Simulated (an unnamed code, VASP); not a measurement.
# One calculation of BIr, two programs

INCAR

```
  ALGO = Normal
  EDIFF = 1E-7
  EDIFFG = -0.01
  ENCUT = 500
  GGA = CA
  GGA_COMPAT = False
  IBRION = 2
  ISIF = 3
  ISMEAR = -1
  LASPH = True
  LCHARG = False
  LDAU = True
  LDAUJ = 0 0
  LDAUL = -1 2
  LDAUPRINT = 1
  LDAUTYPE = 2
  LDAUU = 0 4
  LMAXMIX = 4
  LREAL = False
  LWAVE = False
  NELM = 200
  NELMIN = 4
  NSW = 60
  PREC = Accurate
  SIGMA = 0.05
```

The input KPOINTS:

```
k-points
0
Gamma
  10 10 10
```

Contents of POSCAR:

```
BIr
1.0
    2.7359300000      0.0000000000      0.0000000000
    0.0000000000      2.7359300000      0.0000000000
    0.0000000000      0.0000000000      2.7359300000
B Ir
1 1
Direct
    0.5000000000      0.5000000000      0.5000000000
    0.0000000000      0.0000000000      0.0000000000
```

The input input.yaml:

```yaml
crystal:
  lattice:
    - [2.73593, 0.0, 0.0]
    - [0.0, 2.73593, 0.0]
    - [0.0, 0.0, 2.73593]
  atoms:
    - { symbol: B, position: [0.5, 0.5, 0.5] }
    - { symbol: Ir, position: [0.0, 0.0, 0.0] }
hamiltonian:
  xc: lda
  pseudopotentials: { kind: paw }
  hubbard: { sites: [{ species: Ir, l: d, u_eff: 4.0 }] }
kpoints:
  mp_grid: { grid: [10, 10, 10] }
scf:
  occupations: { method: fermi_dirac, width: 0.05 }
output:
  forces: true
  stress: true
  eigenvalues: true
relax:
  f_tol: 0.01
  max_steps: 40
  cell: { stress_tol: 0.05 }
```

Alike in both runs: task relaxation of cell and atoms; functional LDA; k mesh 10 × 10 × 10; occupations fermi-dirac, width 0.05 eV; no spin polarisation; Hubbard terms Ir d U = 4.0 eV.

|  | VASP | unnamed code |
| --- | --- | --- |
| version | VASP 6.6.1 | unnamed code |
| potentials or method | VASP PAW LDA potentials, release 64 (B, Ir) | unnamed-code PAW |
| plane-wave cutoff (eV) | 500 | 420 |
| valence electrons in the cell | 12 | 20 |

|  | VASP | unnamed code | unnamed code less VASP |
| --- | --- | --- | --- |
| gap on the k mesh at the Fermi level, each at its own relaxed structure (eV) | none | none | - |
| relaxed volume (Å³/atom) | 9.48 | 9.85 | +0.375 |
| relaxed length of the cell vector where the two differ most in proportion (Å) | 2.666 | 2.701 | +0.0347 |

LDA's correlation is that of Perdew and Zunger in VASP and of Perdew and Wang (1992) in the unnamed code. The programs project onto different local orbitals, so the same U acts differently, and such runs can settle in different states. A gap of «none» marks a metal or a gap that the smearing closes. VASP's potentials hold 12 valence electrons a cell and the unnamed code's 20, so a difference there can come from the potentials and not from the codes.

Spin-orbit coupling is off throughout. Noted on the unnamed code's run: the plane-wave basis is chosen anew once the cell has moved, so the energies of steps on either side of that aren't comparable.

Time and hardware:

|  | VASP | unnamed code |
| --- | --- | --- |
| wall time | not given | 4.5 s |
| run on | 1 core | 2 threads |
| processor | Intel Xeon 8259CL | Arm Neoverse V2 |
| launch command | `mpirun -np 1 vasp_std > vasp.out` | `dft run input.yaml --threads 2 --pin off --max-ram 5632MiB --backend cpu --events-out ev --progress --plain --runs-dir out` |

Each run was timed once on a shared host, so it is rough. The unnamed code's time covers its whole relaxation, of 5 steps. The unnamed code was a development build.
